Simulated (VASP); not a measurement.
# Ag (Fm-3m) in VASP: settings compared, part 2 of 2

VASP 6.6.1. The steps go on from the part before.

## (5) Single point, r2SCAN (17.27 Å³/atom)

This run uses another cell than the first one, of 17.27 Å³/atom.

File POSCAR:

```
Ag
1.0
    0.0000000000      2.0515168219      2.0515168219
    2.0515168219      0.0000000000      2.0515168219
    2.0515168219      2.0515168219      0.0000000000
Ag
1
Direct
    0.0000000000      0.0000000000      0.0000000000
```

File INCAR.step1:

```
SYSTEM = Ag
PREC     = Accurate       ! precision mode
ENCUT    = 550            ! plane-wave cutoff, eV
ISMEAR   = 0              ! smearing method
SIGMA    = 0.05           ! smearing width, eV
LREAL    = .False.        ! projectors in reciprocal space
LASPH    = .True.         ! aspherical terms in the spheres
NELM     = 120            ! most SCF steps
NBANDS   = 12             ! bands
GGA      = PE             ! functional
ALGO     = Normal         ! electronic algorithm
EDIFF    = 1E-5           ! SCF threshold, eV
LWAVE    = .True.         ! write WAVECAR
LCHARG   = .False.        ! write CHGCAR
GGA_COMPAT= .False.
```

File INCAR.step2:

```
SYSTEM = Ag
PREC     = Accurate       ! precision mode
ENCUT    = 550            ! plane-wave cutoff, eV
EDIFF    = 1E-6           ! SCF threshold, eV
ISMEAR   = 0              ! smearing method
SIGMA    = 0.05           ! smearing width, eV
LREAL    = .False.        ! projectors in reciprocal space
LASPH    = .True.         ! aspherical terms in the spheres
NELM     = 120            ! most SCF steps
ALGO     = Normal         ! electronic algorithm
ISIF     = 2              ! what is computed and relaxed
LWAVE    = .False.        ! write WAVECAR
LCHARG   = .False.        ! write CHGCAR
METAGGA  = R2SCAN         ! meta-GGA
LMIXTAU  = .True.       
NBANDS   = 12             ! bands
ISTART   = 1            
GGA_COMPAT= .False.
```

File KPOINTS:

```
Automatic mesh
0
Gamma
  18 18 18
  0 0 0
```

Potentials or basis: VASP PAW PBE potentials, release 64 (Ag).

The run is started by

```bash
> cat potpaw_PBE.64/Ag/POTCAR > POTCAR
> cp INCAR.step1 INCAR
> mpirun -np 1 vasp_std > vasp.out
> cp INCAR.step2 INCAR
> mpirun -np 1 vasp_std > vasp.out
```

OUTCAR:

```text
SYSTEM = Ag
   PREC = Accurate
   ENCUT = 550
   EDIFF = 1E-6
   ISMEAR = 0
   LREAL = .False.
   LASPH = .True.
   NELM = 120
   ISIF = 2
   METAGGA = R2SCAN
   ISTART = 1

 ion  position               nearest neighbor table
   1  0.000  0.000  0.000-

  LATTYP: Found a face centered cubic cell.
 ALAT       =     4.1030336438

  Lattice vectors:

 A1 = (   0.0000000000,   2.0515168219,   2.0515168219)
 A2 = (   2.0515168219,   0.0000000000,   2.0515168219)
 A3 = (   2.0515168219,   2.0515168219,   0.0000000000)

Analysis of symmetry for initial positions (statically):
=====================================================================
 Subroutine PRICEL returns:
 Original cell was already a primitive cell.

 Routine SETGRP: Setting up the symmetry group for a
 face centered cubic supercell.

 Subroutine GETGRP returns: Found 48 space group operations
 (whereof 48 operations were pure point group operations)
 out of a pool of 48 trial point group operations.

The static configuration has the point symmetry O_h .

Analysis of symmetry for dynamics (positions and initial velocities):
=====================================================================
 Subroutine PRICEL returns:
 Original cell was already a primitive cell.

 Routine SETGRP: Setting up the symmetry group for a
 face centered cubic supercell.

 Subroutine GETGRP returns: Found 48 space group operations
 (whereof 48 operations were pure point group operations)
 out of a pool of 48 trial point group operations.

The dynamic configuration has the point symmetry O_h .

 Subroutine INISYM returns: Found 48 space group operations
 (whereof 48 operations are pure point group operations),
 and found     1 'primitive' translations

----------------------------------------------------------------------------------------

                                     Primitive cell

  volume of cell :      17.2685

[... 107 lines left out ...]
  volume/ion in A,a.u.               =      17.27       116.53
  Fermi-wavevector in a.u.,A,eV,Ry     =   1.408599  2.661866 26.996007  1.984151
  Thomas-Fermi vector in A             =   2.530740
   LORBIT       =      0    0 simple, 1 ext, 2 COOP (PROOUT), +10 PAW based schemes
   METAGGA = R2SCAN    functional components
   LHFCALC =     F    Hartree Fock is set to
   AEXX    =    0.0000 exact exchange contribution
   IVDW    =     0    specifies the selected vdW correction
   LEPSILON=     F    determine dielectric tensor
   LRPA    =     F    only Hartree local field effects (RPA)
 non-spin polarized calculation
 Gauss-broadening in eV      SIGMA  =   0.05
  energy-cutoff  :      550.00
  volume of cell :       17.27
 maximum number of plane-waves:       531
 NGX is ok and might be reduce to    24

 number of electron      10.9999999 magnetization

 Free energy of the ion-electron system (eV)
  ---------------------------------------------------
  ext. energy  EPLUGINS =         0.00000000
  ---------------------------------------------------
  free energy    TOTEN  =       -21.35999971 eV

  energy without entropy =      -21.35964083  energy(sigma->0) =      -21.35982027

 E-fermi :   8.2035     XC(G=0): -12.8806

 val. band max:        8.1911234239   @ k =   0.5000   0.1667   0.0556
 cond. band min:       8.3463921101   @ k =   0.5000   0.3333   0.1111
 fundamental gap:      0.1552686861
 Fermi energy:         8.2035131480

 k-point     1 :       0.0000    0.0000    0.0000
  band No.  band energies     occupation
      1       0.3938      2.00000
      2       3.1634      2.00000
      3       3.1634      2.00000
      4       3.1634      2.00000
      5       4.1847      2.00000
      6       4.1847      2.00000
      7      24.8796      0.00000
      8      28.5286      0.00000
      9      28.5286      0.00000
     10      28.5286      0.00000
     11      33.4540      0.00000
     12      34.4243      0.00000
[... 331 lines left out ...]
 k-point    24 :      -0.2222    0.0556    0.0000
  band No.  band energies     occupation
      1       1.7640      2.00000
      2       3.2222      2.00000
      3       3.4057      2.00000
      4       3.4576      2.00000
      5       4.1427      2.00000
      6       4.5232      2.00000
      7      20.1469      0.00000
      8      25.0425      0.00000
      9      27.4777      0.00000
     10      30.0637      0.00000
     11      30.7383      0.00000
     12      31.7146      0.00000

 [... further k-points ...]
[... 5 lines left out ...]
  --------------------------------------------------------------------------------------
  -------------------------------------------------------------------------------------
  Total        0.0173943      0.0173943      0.0173943     -0.0000000     -0.0000000     -0.0000000
  in kB        1.6138450      1.6138450      1.6138450     -0.0000000     -0.0000000     -0.0000000
  external PRESSURE =       1.6138450 kB  Pullay stress =       0.0000000 kB

 VOLUME and BASIS-vectors are now :
 -----------------------------------------------------------------------------
  energy-cutoff  :      550.00
  volume of cell :       17.27
      direct lattice vectors                 reciprocal lattice vectors
     0.000000000  2.051516822  2.051516822    -0.243722106  0.243722106  0.243722106
     2.051516822  0.000000000  2.051516822     0.243722106 -0.243722106  0.243722106
     2.051516822  2.051516822  0.000000000     0.243722106  0.243722106 -0.243722106

 POSITION                                       TOTAL-FORCE (eV/Angst)
 -----------------------------------------------------------------------------------
      0.00000      0.00000      0.00000         0.000000      0.000000      0.000000
 -----------------------------------------------------------------------------------
    total drift:                                0.000000      0.000000      0.000000

  FREE ENERGIE OF THE ION-ELECTRON SYSTEM (eV)
  ---------------------------------------------------
  free  energy   TOTEN  =       -21.3599997071 eV

  energy  without entropy=      -21.3596408345  energy(sigma->0) =      -21.35982027
```

OSZICAR.step1:

```text
N       E                     dE             d eps       ncg     rms          rms(c)
DAV:   1     0.542006382178E+02    0.54201E+02   -0.56849E+03  4712   0.867E+02
DAV:   2    -0.209194494162E+01   -0.56293E+02   -0.53371E+02  5388   0.200E+02
DAV:   3    -0.296277795350E+01   -0.87083E+00   -0.87035E+00  5572   0.261E+01
DAV:   4    -0.296554752068E+01   -0.27696E-02   -0.27695E-02  5420   0.154E+00
DAV:   5    -0.296557017825E+01   -0.22658E-04   -0.22658E-04  5584   0.124E-01    0.506E+00
DAV:   6    -0.272555596203E+01    0.24001E+00   -0.94191E-01  5084   0.869E+00    0.328E+00
DAV:   7    -0.271764064780E+01    0.79153E-02   -0.10266E-02  5460   0.954E-01    0.185E+00
DAV:   8    -0.271484730636E+01    0.27933E-02   -0.70568E-04  5264   0.204E-01    0.925E-02
DAV:   9    -0.271485374876E+01   -0.64424E-05   -0.86519E-06  5084   0.223E-02
   1 F= -.27148537E+01 E0= -.27146618E+01  d E =-.383806E-03
```

Wall time 67 s (1 thread of Intel Xeon 8481C, shared host); peak memory 0.18 GiB.

Results:

```
Free energy            : -21.3600 eV
Pressure               : 0.2 GPa
Band gap on the k mesh : zero (an odd number of electrons rules out a gap without spin polarisation)
```

Caveat: the PAW data sets were made with another functional, which shifts forces and pressure a little.

## (6) Single point, r2SCAN

This run uses another cell than the first one, of 17.92 Å³/atom.

File POSCAR:

```
Ag
1.0
    0.0000000000      2.0770818530      2.0770818530
    2.0770818530      0.0000000000      2.0770818530
    2.0770818530      2.0770818530      0.0000000000
Ag
1
Direct
    0.0000000000      0.0000000000      0.0000000000
```

File INCAR.step1:

```
SYSTEM = Ag
PREC = Accurate
ENCUT = 550
ISMEAR = 0
SIGMA = 0.05
LREAL = .FALSE.
LASPH = .TRUE.
NELM = 120
NBANDS = 12
GGA = PE
ALGO = Normal
EDIFF = 1E-5
LWAVE = .TRUE.
LCHARG = .FALSE.
GGA_COMPAT = .FALSE.
```

File INCAR.step2:

```
SYSTEM = Ag
PREC = Accurate
ENCUT = 550
EDIFF = 1E-6
ISMEAR = 0
SIGMA = 0.05
LREAL = .FALSE.
LASPH = .TRUE.
NELM = 120
ALGO = Normal
ISIF = 2
LWAVE = .FALSE.
LCHARG = .FALSE.
METAGGA = R2SCAN
LMIXTAU = .TRUE.
NBANDS = 12
ISTART = 1
GGA_COMPAT = .FALSE.
```

File KPOINTS:

```
regular mesh
0
G
  18 18 18
  0 0 0
```

Potentials or basis: VASP PAW PBE potentials, release 64 (Ag).

The run is started by

```bash
> cat potpaw_PBE.64/Ag/POTCAR > POTCAR
> cp INCAR.step1 INCAR
> mpirun -np 1 vasp_std > vasp.out
> cp INCAR.step2 INCAR
> mpirun -np 1 vasp_std > vasp.out
```

Wall time 84 s (1 thread of Intel Xeon 8481C, shared host); peak memory 0.18 GiB.

It converged, with:

* Free energy: -21.3535 eV
* Pressure: -3.4 GPa
* Band gap on the k mesh: zero (an odd number of electrons rules out a gap without spin polarisation)

Levels at points of the mesh, in eV from the Fermi level:
```csv
k point,band 4,band 5,band 6,band 7,band 8,band 9
"(0.00, 0.00, 0.00)",-4.93,-3.97,-3.97,16.56,19.97,19.97
"(0.50, 0.00, 0.00)",-3.23,-3.23,-0.16,3.46,15.79,18.10
"(0.50, 0.50, 0.00)",-3.03,-3.03,1.81,6.62,10.90,10.90
```

Caveat: the cell stands under tension; the PAW data sets were made with another functional, which shifts forces and pressure a little.

## (7) Overview

| level | cell | k mesh | cutoff (eV) | gap on the mesh (eV) | pressure (GPa) |
| --- | --- | --- | --- | --- | --- |
| r2SCAN | a = 2.915 Å, angles 60.0°, 1 atom | 18 × 18 × 18 | 550 | none | -1.3 |
| PBE | a = 2.937 Å, angles 60.0°, 1 atom | 8 × 8 × 8 | 500 | none | 0.1 |
| PBE | a = 2.923 Å, angles 60.0°, 1 atom | 8 × 8 × 8 | 500 | none | 1.3 |
| r2SCAN | a = 2.901 Å, angles 60.0°, 1 atom | 18 × 18 × 18 | 550 | none | 0.2 |
| r2SCAN | a = 2.937 Å, angles 60.0°, 1 atom | 18 × 18 × 18 | 550 | none | -3.4 |

Alike in all rows: task single point; potentials or basis VASP PAW PBE potentials, release 64 (Ag); no spin polarisation; smearing gaussian 0.05 eV.

Caveats: the PAW data sets were made with another functional, which shifts forces and pressure a little (at least some runs); the cell stands under tension (at least some runs).

Absolute energies hang on the potentials; compare differences alone.

The gap in the log of VASP goes by the Fermi energy; the results here count the filled bands.